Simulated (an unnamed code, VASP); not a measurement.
# Fe in VASP and in the unnamed code

```xyz
4
Lattice="3.6779 0.0000 0.0000 -1.8389 3.1851 0.0000 0.0000 0.0000 4.1947" Properties=species:S:1:pos:R:3 pbc="T T T"
Fe    0.0000    0.0000    1.0487
Fe    0.0000    0.0000    3.1460
Fe    0.0000    2.1234    3.1460
Fe    1.8389    1.0617    1.0487
```

Alike in both runs: functional r2SCAN; k mesh 6 × 6 × 4; occupations gaussian, width 0.1 eV; no spin polarisation.

The unnamed code relaxed the structure, and its values are those at the end. VASP's run is a single point on that final structure, the one shown.

|  | VASP | unnamed code |
| --- | --- | --- |
| version | VASP 6.6.1 | unnamed code |
| potentials or method | VASP PAW PBE potentials, release 64 (Fe_sv) | scalar-relativistic, plane waves, PAW |
| plane-wave cutoff (eV) | 760 | 500 |
| valence electrons in the cell | 64 | 64 |

|  | VASP | unnamed code | unnamed code less VASP |
| --- | --- | --- | --- |
| gap on the k mesh at the Fermi level (eV) | none | none | - |
| pressure (GPa) | -0.5 | 0.0 | +0.45 |

VASP's potentials were made for PBE, not for r2SCAN. A gap of «none» marks a metal or a gap that the smearing closes.

The k mesh is coarse, so the values compare programs but aren't converged.
